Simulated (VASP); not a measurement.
Crystal: CaRe2.

```
CELL_PARAMETERS angstrom
0.00000 3.03170 3.03170
3.03170 0.00000 3.03170
3.03170 3.03170 0.00000
ATOMIC_POSITIONS crystal
Ca 0.00000 0.00000 0.00000
Re 0.25000 0.25000 0.25000
Re 0.75000 0.75000 0.75000
```

```yaml
Program: VASP 6.6.1
Task: relaxation of cell and atoms
Functional: PBE
Potentials_or_basis: VASP PAW PBE potentials, release 64 (Ca_sv, Re)
Cutoff: 600 eV
k_mesh: 6 × 6 × 6
Occupations: gaussian, width 0.1 eV
Spin: no spin polarisation
```

At the start: pressure 9.7 GPa; volume 18.58 Å³/atom.

Question: Where does the relaxation end?

Answer: Over 3 steps the energy falls by 47.0 meV/atom and the volume is 20.28 Å³/atom (+9.2 %); space group Fm-3m (No. 225, to 0.1 Å) before and after.

The path:
```tsv
step	energy change (eV)	largest force (eV/Å)	pressure (GPa)	volume (Å³)
1	0.0000	0.0000	9.66	55.73
2	-0.0611	0.0000	-5.41	65.27
3	-0.1411	0.0000	-0.04	60.85
```

Final structure:
```
Ca Re
1.0
     0.00000    3.12187    3.12187
     3.12187    0.00000    3.12187
     3.12187    3.12187    0.00000
Ca Re
1 2
Direct
  0.00000 0.00000 0.00000
  0.25000 0.25000 0.25000
  0.75000 0.75000 0.75000
```

Caveat: the highest band is partly filled, so the run has too few bands.

Timing: the PBE cell relaxation behind this (3 atoms in its input) took 33 s on one MPI rank of Intel Xeon 6975P-C (Granite Rapids). Launch command: `mpirun -np 1 vasp_std > vasp.out`. The host was shared with other jobs.
